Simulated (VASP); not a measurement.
## AlP: relaxation of cell and atoms with LDA

The system is AlP.

```
P Al
1.0
     0.00000    2.72550    2.72550
     2.72550    0.00000    2.72550
     2.72550    2.72550    0.00000
P Al
1 1
Direct
  0.75000 0.75000 0.75000
  0.00000 0.00000 0.00000
```

```json
{
 "Program": "VASP 6.6.1",
 "Task": "relaxation of cell and atoms",
 "Functional": "LDA",
 "Potentials or basis": "VASP PAW LDA potentials, release 64 (P, Al)",
 "Cutoff": "500 eV",
 "k mesh": "8 × 8 × 8",
 "Occupations": "fermi-dirac, width 0.05 eV",
 "Spin": "no spin polarisation",
 "Dipole correction": "no",
 "Further INCAR settings": "ALGO = Normal; EDIFF = 1e-07; IBRION = 2; EDIFFG = -0.005; NSW = 80; ISIF = 3"
}
```

```json
{
  "Relaxed volume": "20.07 Å³/atom",
  "Relaxed cell": "a = 3.843 Å, b = 3.843 Å, c = 3.843 Å, α = 60.00°, β = 60.00°, γ = 60.00°",
  "Space group after relaxing (to 0.05 Å)": "F-43m (No. 216)",
  "Energy gained by relaxing": "0.4 meV/atom",
  "Ionic steps": "3",
  "Pressure after relaxing": "0.0 GPa",
  "Band gap on the k mesh": "1.42 eV, indirect (least direct gap 3.24 eV)"
}
```

Step by step:
| step | energy change (eV) | largest force (eV/Å) | pressure (GPa) | volume (Å³) |
| --- | --- | --- | --- | --- |
| 1 | 0.0000 | 0.0000 | -0.79 | 40.49 |
| 2 | -0.0005 | 0.0000 | 0.51 | 39.91 |
| 3 | -0.0009 | 0.0000 | 0.00 | 40.14 |

Final structure:
```
P Al
1.0
     0.00000    2.71749    2.71749
     2.71749    0.00000    2.71749
     2.71749    2.71749    0.00000
P Al
1 1
Direct
  0.75000 0.75000 0.75000
  0.00000 0.00000 0.00000
```

Levels at points of the mesh, in eV from the valence-band top:
| k point | band 1 | band 2 | band 3 | band 4 | band 5 | band 6 | band 7 | band 8 |
| --- | --- | --- | --- | --- | --- | --- | --- | --- |
| (0.00, 0.00, 0.00) | -11.58 | 0.00 | 0.00 | 0.00 | 3.24 | 4.49 | 4.49 | 4.49 |
| (0.50, 0.00, 0.00) | -9.85 | -5.64 | -0.78 | -0.78 | 2.72 | 4.74 | 4.74 | 8.11 |
| (0.50, 0.50, 0.00) | -9.17 | -5.40 | -2.15 | -2.15 | 1.42 | 2.33 | 11.00 | 11.00 |

Wall time 8.3 s on 1 thread of AMD EPYC 9R45 96-Core Processor (Zen 5) (shared host), peak memory 0.11 GiB.

A k mesh can miss the band edges. LDA usually gives volumes a few per cent too small.
